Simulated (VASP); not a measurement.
Here is a VASP 6.6.1 calculation.

Contents of INCAR:

```
SYSTEM = Zn2S
ALGO     = Normal         ! electronic algorithm
EDIFF    = 1E-6           ! SCF threshold, eV
ENCUT    = 500            ! plane-wave cutoff, eV
GGA      = PE             ! functional
GGA_COMPAT= .False.      
ISIF     = 2              ! what is computed and relaxed
ISMEAR   = 0              ! smearing method
LASPH    = .True.         ! aspherical terms in the spheres
LCHARG   = .False.        ! write CHGCAR
LREAL    = .False.        ! projectors in reciprocal space
LWAVE    = .False.        ! write WAVECAR
NBANDS   = 39             ! bands
NELM     = 120            ! most SCF steps
PREC     = Accurate       ! precision mode
SIGMA    = 0.2            ! smearing width, eV
```

Contents of KPOINTS:

```
k-points
0
Gamma
  4 4 3
  0 0 0
```

File POSCAR:

```
Zn2S
1.0
    3.5814715841      0.0000000000      0.0000000000
    0.0000000000      3.5814715841      0.0000000000
    0.0000000000      0.0000000000      8.6218052553
Zn S
4 2
Direct
    0.0000000000      0.0000000000      0.0000000000
    0.5000000000      0.5000000000      0.0000000000
    0.5000000000      0.0000000000      0.3795030736
    0.0000000000      0.5000000000      0.6204969264
    0.5000000000      0.0000000000      0.6650526540
    0.0000000000      0.5000000000      0.3349473460
```

Potentials or basis: VASP PAW PBE potentials, release 64 (Zn, S).

Run with:

```console
$ cat potpaw_PBE.64/Zn/POTCAR potpaw_PBE.64/S/POTCAR > POTCAR
$ mpirun -np 1 vasp_std > vasp.out
```

**Question.** Estimate the pressure.

**Answer.** 0.3 GPa.

**Question.** What does it give for the largest force?

**Answer.** 0.007 eV/Å.

**Question.** Predict the band gap on the k mesh.

**Answer.** Zero (bands 30 and 31 overlap by 1.12 eV).

Forces in eV/Å, atoms in the order of the input:
```
Zn   0.000  0.000  0.000
Zn   0.000  0.000  0.000
Zn   0.000  0.000 -0.007
Zn   0.000  0.000  0.007
S    0.000  0.000  0.007
S    0.000  0.000 -0.007
```

Caveat: the k points lie up to 0.44 Å⁻¹ apart, too coarse for converged energies and pressures of a metal.

Cost: the PBE single point behind this (6 atoms in its input) took 39 s (wall time) on one MPI rank of Intel Xeon 8259CL. The host was shared, so the time is rough.
